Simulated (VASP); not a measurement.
Runs of VASP 6.6.1 on Cr. The structure is that of space group Im-3m (No. 229), or close to it. The cells are those of the table. 

```csv
cell,gap on the mesh (eV),pressure (GPa)
"a = 2.416 Å, angles 109.5°, 1 atom",none,17.5
"a = 2.441 Å, angles 109.5°, 1 atom",none,7.7
"a = 2.515 Å, angles 109.5°, 1 atom",none,(a)
"a = 2.538 Å, angles 109.5°, 1 atom",none,-19.0
```

Alike in all rows: task single point; level PBE; potentials or basis VASP PAW PBE potentials, release 64 (Cr_pv); no spin polarisation; k mesh 20 × 20 × 20; cutoff (eV) 500; smearing gaussian 0.1 eV.

Estimate the missing entries.

(a) -13.8.

Caveats: the run has no spin polarisation; the cell stands under pressure (at least some runs); the cell stands under tension (at least some runs).

A gap of «none» marks levels without a gap at the run's occupations.

Run times: 4 timed runs behind this (PBE single point) needed 13 to 19 s of wall time each, on one MPI rank of Intel Xeon 8481C. Launch command: `mpirun -np 1 vasp_std > vasp.out`. The hosts were shared with other jobs, which can slow a run.
